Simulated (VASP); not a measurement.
A run of VASP 6.6.1 is set up as follows.

Contents of INCAR:

```
SYSTEM = AcSb
PREC = Accurate ; ENCUT = 600
EDIFF = 1E-6 ; ISMEAR = 0
SIGMA = 0.05 ; LREAL = .False.
LASPH = .True. ; NELM = 100
ALGO = Normal ; ISIF = 4
LWAVE = .False. ; LCHARG = .False.
GGA = PE ; IBRION = 2
NSW = 60 ; EDIFFG = -0.01
```

The input KPOINTS:

```
regular mesh
0
Gamma
  8 8 8
  0 0 0
```

The input POSCAR:

```
AcSb
1.0
    4.6365598244     -0.0000000001      0.0000000000
   -2.3182799121      4.0153785942      0.0000000000
    0.0000000000      0.0000000000      4.2593649804
Ac Sb
1 1
Direct
    0.0000000000      0.0000000000      0.0000000000
    0.6666666667      0.3333333333      0.5000000000
```

Potentials or basis: VASP PAW PBE potentials, release 64 (Ac, Sb).

Command:

```bash
$ cat potpaw_PBE.64/Ac/POTCAR potpaw_PBE.64/Sb/POTCAR > POTCAR
$ mpirun -np 1 vasp_std > vasp.out
```

Estimate the band gap on the k mesh.

0.06 eV (least direct gap 0.20 eV).

Final structure:
```
CELL_PARAMETERS angstrom
4.63888 0.00000 0.00000
-2.31944 4.01739 0.00000
0.00000 0.00000 4.25511
ATOMIC_POSITIONS crystal
Ac 0.00000 0.00000 0.00000
Sb 0.66667 0.33333 0.50000
```

Caveat: spin-orbit coupling is left out, which moves the levels of the heavy elements. A k mesh can miss the band edges.

Timing: the PBE cell relaxation behind this (2 atoms in its input) took 49 s of wall time on one MPI rank of Intel Xeon Platinum 8488C (Sapphire Rapids). The host was shared, so the time is rough.
